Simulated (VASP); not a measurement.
# C20N (a cell with a defect) in VASP: single point with PBE

Aim: the single point of C20N (a cell with a defect) with PBE.

Everything below comes from runs of VASP 6.6.1. Logs are shortened: lines on timing, memory, paths and dates and some standing lists are left out, and cuts for length are marked.

### Step 1. The cell of the first run

The cell holds a defect, 63 atoms: a = 7.143 Å, b = 7.143 Å, c = 7.143 Å, α = 90.00°, β = 90.00°, γ = 90.00°.

### Step 2. Single point, PBE, collinear spin

Contents of INCAR:

```
SYSTEM = C20N
  PREC = Accurate
  ENCUT = 520
  EDIFF = 1E-6
  ISMEAR = 0
  SIGMA = 0.01
  LREAL = Auto
  LASPH = .TRUE.
  NELM = 150
  ALGO = Normal
  ISIF = 2
  LWAVE = .FALSE.
  LCHARG = .FALSE.
  ISPIN = 2
  MAGMOM = 0 0 0 0 0 0 0 0 0 0 0 0 0 0 0 0 0 0 0 0 0 0 0 0 0 0 0 0 0 0 0 0 0 0 0 0 0 0 0 0 0 0 0 0 0 0 0 0 0 0 0 0 0 0 1 0 0 0 0 0 0 0 0
  LORBIT = 11
  NUPDOWN = 1.0
  GGA = PE
  NBANDS = 168
  KPAR = 2
  NCORE = 2
```

Contents of KPOINTS:

```
Automatic mesh
0
G
  2 2 2
  0 0 0
```

Contents of POSCAR:

```
C20N
1.0
    7.1432000000      0.0000000000      0.0000000000
    0.0000000000      7.1432000000      0.0000000000
    0.0000000000      0.0000000000      7.1432000000
N C
3 60
Direct
    0.1332354624      0.1332354624      0.1355476228
    0.1332354624      0.8644523772      0.8667645376
    0.8644523772      0.1332354624      0.8667645376
    0.0050590963      0.2491088725      0.2494761319
    0.1249901042      0.3761175063      0.3762359506
    0.2491088725      0.0050590963      0.2494761319
    0.3761175063      0.1249901042      0.3762359506
    0.2478832607      0.2478832607      0.0055122270
    0.3757809449      0.3757809449      0.1249665483
    0.0000071028      0.0000071028      0.5000418428
    0.1223430996      0.1223430996      0.6283893463
   -0.0055122270      0.2478832607      0.7521167393
    0.1223430996      0.3716106537      0.8776569004
    0.2478832607     -0.0055122270      0.7521167393
    0.3716106537      0.1223430996      0.8776569004
    0.2495326427      0.2495326427      0.5020339729
    0.3744686272      0.3744686272      0.6255313728
    0.0000071028      0.4999581572     -0.0000071028
    0.1244194992      0.6265628290      0.1231513929
   -0.0002583820      0.7517462390      0.2482537610
    0.1244194992      0.8768486071      0.3734371710
    0.2503732234      0.5012244508      0.2494823596
    0.3750914888      0.6255934573      0.3744065427
    0.2491088725      0.7505238681     -0.0050590963
    0.3724121334      0.8773433010      0.1226566990
    0.0002511441      0.4999083635      0.5000916365
    0.1249901042      0.6237640494      0.6238824937
    0.0050590963      0.7505238681      0.7508911275
    0.2495326427      0.4979660271      0.7504673573
    0.3761175063      0.6237640494      0.8750098958
    0.2503732234      0.7505176404      0.4987755492
    0.3757809449      0.8750334517      0.6242190551
    0.4999581572      0.0000071028     -0.0000071028
    0.6265628290      0.1244194992      0.1231513929
    0.5012244508      0.2503732234      0.2494823596
    0.6255934573      0.3750914888      0.3744065427
    0.7517462390     -0.0002583820      0.2482537610
    0.8768486071      0.1244194992      0.3734371710
    0.7505238681      0.2491088725     -0.0050590963
    0.8773433010      0.3724121334      0.1226566990
    0.4999083635      0.0002511441      0.5000916365
    0.6237640494      0.1249901042      0.6238824937
    0.4979660271      0.2495326427      0.7504673573
    0.6237640494      0.3761175063      0.8750098958
    0.7505238681      0.0050590963      0.7508911275
    0.7505176404      0.2503732234      0.4987755492
    0.8750334517      0.3757809449      0.6242190551
    0.4999083635      0.4999083635     -0.0002511441
    0.6241899510      0.6241899510      0.1240591555
    0.4990338012      0.7507768728      0.2492231272
    0.6241899510      0.8759408445      0.3758100490
    0.7507768728      0.4990338012      0.2492231272
    0.8759408445      0.6241899510      0.3758100490
    0.7517462390      0.7517462390      0.0002583820
    0.8636439192      0.8636439192      0.1363560808
    0.5002070947      0.5002070947      0.4997929053
    0.6255934573      0.6255934573      0.6249085112
    0.5012244508      0.7505176404      0.7496267766
    0.6265628290      0.8768486071      0.8755805008
    0.7505176404      0.5012244508      0.7496267766
    0.8768486071      0.6265628290      0.8755805008
    0.7507768728      0.7507768728      0.5009661988
    0.8773433010      0.8773433010      0.6275878666
```

Potentials or basis: VASP PAW PBE potentials, release 64 (N, C).

Run with:

```sh
$ cat potpaw_PBE.64/N/POTCAR potpaw_PBE.64/C/POTCAR > POTCAR
$ mpirun -np 4 vasp_std > vasp.out
```

OUTCAR:

```text
SYSTEM = C20N
   PREC = Accurate
   ENCUT = 520
   EDIFF = 1E-6
   ISMEAR = 0
   LREAL = Auto
   LASPH = .TRUE.
   NELM = 150
   ISIF = 2
   ISPIN = 2
   LORBIT = 11
   NUPDOWN = 1.0
   GGA = PE

 ion  position               nearest neighbor table
   1  0.133  0.133  0.136-   4 1.48   6 1.48   8 1.48
   2  0.133  0.864  0.867-  24 1.48  28 1.48  14 1.48
   3  0.864  0.133  0.867-  39 1.48  45 1.48  12 1.48
   4  0.005  0.249  0.249-   1 1.48   5 1.54  38 1.55  40 1.56
   5  0.125  0.376  0.376-  26 1.54   4 1.54  16 1.55  22 1.56
   6  0.249  0.005  0.249-   1 1.48   7 1.54  21 1.55  25 1.56
   7  0.376  0.125  0.376-  41 1.54   6 1.54  16 1.55  35 1.56
   8  0.248  0.248  0.006-   1 1.48   9 1.55  13 1.56  15 1.56
   9  0.376  0.376  0.125-  48 1.54  35 1.55  22 1.55   8 1.55
[... 43 lines left out ...]
  53  0.876  0.624  0.376-  26 1.54  52 1.55  62 1.55  20 1.56
  54  0.752  0.752  0.000-  55 1.49  59 1.55  61 1.55  49 1.56
  55  0.864  0.864  0.136-  20 1.49  37 1.49  54 1.49
  56  0.500  0.500  0.500-  23 1.55  36 1.55  57 1.55  17 1.56
  57  0.626  0.626  0.625-  58 1.54  60 1.54  62 1.54  56 1.55
  58  0.501  0.751  0.750-  57 1.54  32 1.55  30 1.56  59 1.56
  59  0.627  0.877  0.876-  33 1.54  54 1.55  45 1.55  58 1.56
  60  0.751  0.501  0.750-  57 1.54  47 1.55  44 1.56  61 1.56
  61  0.877  0.627  0.876-  18 1.54  54 1.55  28 1.55  60 1.56
  62  0.751  0.751  0.501-  57 1.54  53 1.55  51 1.55  63 1.57
  63  0.877  0.877  0.628-  10 1.54  28 1.56  45 1.56  62 1.57

  LATTYP: Found a simple cubic cell.
 ALAT       =     7.1432000000

  Lattice vectors:

 A1 = (   7.1432000000,   0.0000000000,   0.0000000000)
 A2 = (   0.0000000000,   7.1432000000,   0.0000000000)
 A3 = (   0.0000000000,   0.0000000000,   7.1432000000)

Analysis of symmetry for initial positions (statically):
=====================================================================
 Subroutine PRICEL returns:
 Original cell was already a primitive cell.

 Routine SETGRP: Setting up the symmetry group for a
 simple cubic supercell.

 Subroutine GETGRP returns: Found  6 space group operations
 (whereof  6 operations were pure point group operations)
 out of a pool of 48 trial point group operations.

The static configuration has the point symmetry C_3v.

Analysis of symmetry for dynamics (positions and initial velocities):
=====================================================================
 Subroutine PRICEL returns:
 Original cell was already a primitive cell.

 Routine SETGRP: Setting up the symmetry group for a
 simple cubic supercell.

 Subroutine GETGRP returns: Found  6 space group operations
 (whereof  6 operations were pure point group operations)
 out of a pool of 48 trial point group operations.

The dynamic configuration has the point symmetry C_3v.

Analysis of structural, dynamic, and magnetic symmetry:
=====================================================================
 Subroutine PRICEL returns:
 Original cell was already a primitive cell.

 Routine SETGRP: Setting up the symmetry group for a
 simple cubic supercell.

 Subroutine GETGRP returns: Found  6 space group operations
 (whereof  6 operations were pure point group operations)
 out of a pool of 48 trial point group operations.

The overall configuration has the point symmetry C_3v.

 Subroutine INISYM returns: Found  6 space group operations
 (whereof  6 operations are pure point group operations),
 and found     1 'primitive' translations

----------------------------------------------------------------------------------------

                                     Primitive cell

  volume of cell :     364.4840

  direct lattice vectors                    reciprocal lattice vectors
     7.143200000  0.000000000  0.000000000     0.139993280  0.000000000  0.000000000
     0.000000000  7.143200000  0.000000000     0.000000000  0.139993280  0.000000000
     0.000000000  0.000000000  7.143200000     0.000000000  0.000000000  0.139993280

[... 183 lines left out ...]
   NELM   =    150;   NELMIN=  2; NELMDL= -5     # of ELM steps
   EDIFF  = 0.1E-05   stopping-criterion for ELM
   LREAL  =      T    real-space projection
   EDIFFG = 0.1E-04   stopping-criterion for IOM
   NSW    =      0    number of steps for IOM
   IBRION =     -1    ionic relax: 0-MD 1-quasi-New 2-CG
   NFREE  =      0    steps in history (QN), initial steepest desc. (CG)
   ISIF   =      2    stress and relaxation
   ISYM   =      2    0-nonsym 1-usesym 2-fastsym
   POTIM  = 0.5000    time-step for ionic-motion
   TEBEG  =    0.0;   TEEND  =   0.0 temperature during run
   PSTRESS=    0.0 pullay stress
   NELECT =     255.0000    total number of electrons
   NUPDOWN=       1.0000    fix difference up-down
   EMIN   =  10.00;   EMAX   =-10.00  energy-range for DOS
   EFERMI =   0.00;   METHOD = LEGACY
   ISMEAR =     0;   SIGMA  =   0.01  broadening in eV -4-tet -1-fermi 0-gaus
   EFERMI_NEDOS =   21; number of points for ismear=-14 and -15
   IALGO  =     38    algorithm
   IMIX   =      4    mixing-type and parameters
     AMIX     =   0.40;   BMIX     =  1.00
     AMIX_MAG =   1.60;   BMIX_MAG =  1.00
  volume/ion in A,a.u.               =       5.79        39.04
  Fermi-wavevector in a.u.,A,eV,Ry     =   1.453323  2.746382 28.737506  2.112147
  Thomas-Fermi vector in A             =   2.570603
   LORBIT       =     11    0 simple, 1 ext, 2 COOP (PROOUT), +10 PAW based schemes
   GGA     = PE    functional components
   LHFCALC =     F    Hartree Fock is set to
   AEXX    =    0.0000 exact exchange contribution
   IVDW    =     0    specifies the selected vdW correction
   LEPSILON=     F    determine dielectric tensor
   LRPA    =     F    only Hartree local field effects (RPA)
 spin polarized calculation
 Gauss-broadening in eV      SIGMA  =   0.01
  energy-cutoff  :      520.00
  volume of cell :      364.48
 maximum number of plane-waves:      9890
 NGX is ok and might be reduce to    54

 number of electron     255.0000002 magnetization       1.0000000

 Free energy of the ion-electron system (eV)
  ---------------------------------------------------
  ext. energy  EPLUGINS =         0.00000000
  ---------------------------------------------------
  free energy    TOTEN  =      -565.66570955 eV

  energy without entropy =     -565.66570955  energy(sigma->0) =     -565.66570955

 E-fermi :   9.9640     XC(G=0): -13.1364

 val. band max:       10.4829215224   @ k =   0.0000   0.0000   0.0000
 cond. band min:      11.6927129001   @ k =   0.5000   0.0000   0.0000
 fundamental gap:      1.2097913777
 Fermi energy:        10.5382243720

 spin component 1

 k-point     1 :       0.0000    0.0000    0.0000
  band No.  band energies     occupation
      1     -12.2726      1.00000
      2     -10.6220      1.00000
      3     -10.6220      1.00000
      4     -10.2030      1.00000
      5      -9.8170      1.00000
      6      -9.8170      1.00000
[... 557 lines left out ...]
    138      15.3728      0.00000
    139      15.3778      0.00000
 Fermi energy:         9.9639736361

 spin component 2

 k-point     1 :       0.0000    0.0000    0.0000
  band No.  band energies     occupation
      1     -12.2580      1.00000
      2     -10.6100      1.00000
      3     -10.6100      1.00000
      4     -10.1800      1.00000
      5      -9.8080      1.00000
      6      -9.8080      1.00000
[... 557 lines left out ...]
    138      15.3812      0.00000
    139      15.3812      0.00000
 [bands above 139 left out]

------------------------ aborting loop because EDIFF is reached ----------------------------------------

  FORCE on cell =-STRESS in cart. coord.  units (eV):
  Direction    XX          YY          ZZ          XY          YZ          ZX
  --------------------------------------------------------------------------------------
  -------------------------------------------------------------------------------------
  Total       -1.7646541     -1.7646541     -1.7646541     -2.7699540      2.7699540      2.7699540
  in kB       -7.7569633     -7.7569633     -7.7569633    -12.1760020     12.1760020     12.1760020
  external PRESSURE =      -7.7569633 kB  Pullay stress =       0.0000000 kB

 VOLUME and BASIS-vectors are now :
 -----------------------------------------------------------------------------
  energy-cutoff  :      520.00
  volume of cell :      364.48
      direct lattice vectors                 reciprocal lattice vectors
     7.143200000  0.000000000  0.000000000     0.139993280  0.000000000  0.000000000
     0.000000000  7.143200000  0.000000000     0.000000000  0.139993280  0.000000000
     0.000000000  0.000000000  7.143200000     0.000000000  0.000000000  0.139993280

 POSITION                                       TOTAL-FORCE (eV/Angst)
 -----------------------------------------------------------------------------------
      0.95173      0.95173      0.96824         0.001198      0.001198     -0.003801
      0.95173      6.17496      6.19147         0.001198      0.003801     -0.001198
      6.17496      0.95173      6.19147         0.003801      0.001198     -0.001198
      0.03614      1.77943      1.78206        -0.018790      0.001920     -0.001413
      0.89283      2.68668      2.68753        -0.004839      0.004321      0.000724
      1.77943      0.03614      1.78206         0.001920     -0.018790     -0.001413
[... 55 lines left out ...]
      5.36295      5.36295      3.57850         0.005192      0.005192     -0.002471
      6.26704      6.26704      4.48299        -0.003876     -0.003876     -0.000440
 -----------------------------------------------------------------------------------
    total drift:                               -0.001040     -0.001040      0.001039

  FREE ENERGIE OF THE ION-ELECTRON SYSTEM (eV)
  ---------------------------------------------------
  free  energy   TOTEN  =      -565.6657095511 eV

  energy  without entropy=     -565.6657095511  energy(sigma->0) =     -565.66570955

 total charge

# of ion       s       p       d       tot
------------------------------------------
    1        1.210   2.675   0.000   3.885
    2        1.210   2.675   0.000   3.885
    3        1.210   2.675   0.000   3.885
    4        0.823   1.706   0.000   2.530
    5        0.830   1.747   0.000   2.577
    6        0.823   1.706   0.000   2.530
[... 55 lines left out ...]
   62        0.827   1.728   0.000   2.554
   63        0.827   1.730   0.000   2.557
--------------------------------------------------
tot         53.316 112.075   0.000 165.391

 magnetization (x)

# of ion       s       p       d       tot
------------------------------------------
    1        0.003   0.017   0.000   0.020
    2        0.003   0.017   0.000   0.020
    3        0.003   0.017   0.000   0.020
    4       -0.000  -0.001   0.000  -0.001
    5        0.000   0.001   0.000   0.001
    6       -0.000  -0.001   0.000  -0.001
[... 55 lines left out ...]
   62       -0.000  -0.002   0.000  -0.002
   63        0.000   0.002   0.000   0.002
--------------------------------------------------
tot          0.072   0.556   0.000   0.628
```

Run time: 5.9 min. Hardware: 4 MPI ranks of Intel Xeon Platinum 8259CL at 2.50GHz (Skylake/Cascade Lake), shared host; peak memory 0.43 GiB.

What came out:

```
Free energy                                           : -565.6657 eV
Pressure                                              : -0.8 GPa
Largest force                                         : 0.021 eV/Å
Net moment                                            : 1.00 μB per cell
Site moments                                          : N +0.02; C -0.00, +0.00, +0.01, -0.01, +0.03, +0.43 (each value once) μB
Valence electrons inside the program's atomic spheres : N 3.88; C 2.53, 2.58, 2.52, 2.56, 2.59, 2.55 (each value once)
```

Forces on the atoms (eV/Å):
```
N    0.001  0.001 -0.004
N    0.001  0.004 -0.001
N    0.004  0.001 -0.001
C   -0.019  0.002 -0.001
C   -0.005  0.004  0.001
C    0.002 -0.019 -0.001
C    0.004 -0.005  0.001
C    0.000  0.000 -0.021
C    0.004  0.004 -0.009
C    0.000  0.000 -0.001
C    0.006  0.006 -0.002
C    0.021  0.000  0.000
C    0.006  0.002 -0.006
C    0.000  0.021  0.000
C    0.002  0.006 -0.006
C   -0.006 -0.006  0.002
C    0.007  0.007 -0.007
C    0.000  0.001  0.000
C    0.003 -0.003  0.001
C    0.012 -0.008  0.008
C    0.003 -0.001  0.003
C   -0.002 -0.003 -0.003
C    0.005 -0.005  0.005
C    0.002  0.001  0.019
C    0.000 -0.004  0.004
C   -0.011  0.006 -0.006
C   -0.005 -0.001 -0.004
C   -0.019  0.001 -0.002
C   -0.006 -0.002  0.006
C    0.004 -0.001  0.005
C   -0.002  0.003  0.003
C    0.004  0.009 -0.004
C    0.001  0.000  0.000
C   -0.003  0.003  0.001
C   -0.003 -0.002 -0.003
C   -0.005  0.005  0.005
C   -0.008  0.012  0.008
C   -0.001  0.003  0.003
C    0.001  0.002  0.019
C   -0.004  0.000  0.004
C    0.006 -0.011 -0.006
C   -0.001 -0.005 -0.004
C   -0.002 -0.006  0.006
C   -0.001  0.004  0.005
C    0.001 -0.019 -0.002
C    0.003 -0.002  0.003
C    0.009  0.004 -0.004
C    0.006  0.006  0.011
C   -0.006 -0.006 -0.001
C    0.002  0.005 -0.005
C   -0.006  0.001  0.006
C    0.005  0.002 -0.005
C    0.001 -0.006  0.006
C   -0.008 -0.008 -0.012
C    0.011  0.011 -0.011
C   -0.008 -0.008  0.008
C   -0.005 -0.005 -0.005
C   -0.003  0.003  0.002
C   -0.003 -0.001 -0.003
C    0.003 -0.003  0.002
C   -0.001 -0.003 -0.003
C    0.005  0.005 -0.002
C   -0.004 -0.004  0.000
```

Caveat: the k points lie up to 0.44 Å⁻¹ apart; the total moment is fixed, so each spin has its own Fermi level and the state may be an excited one.
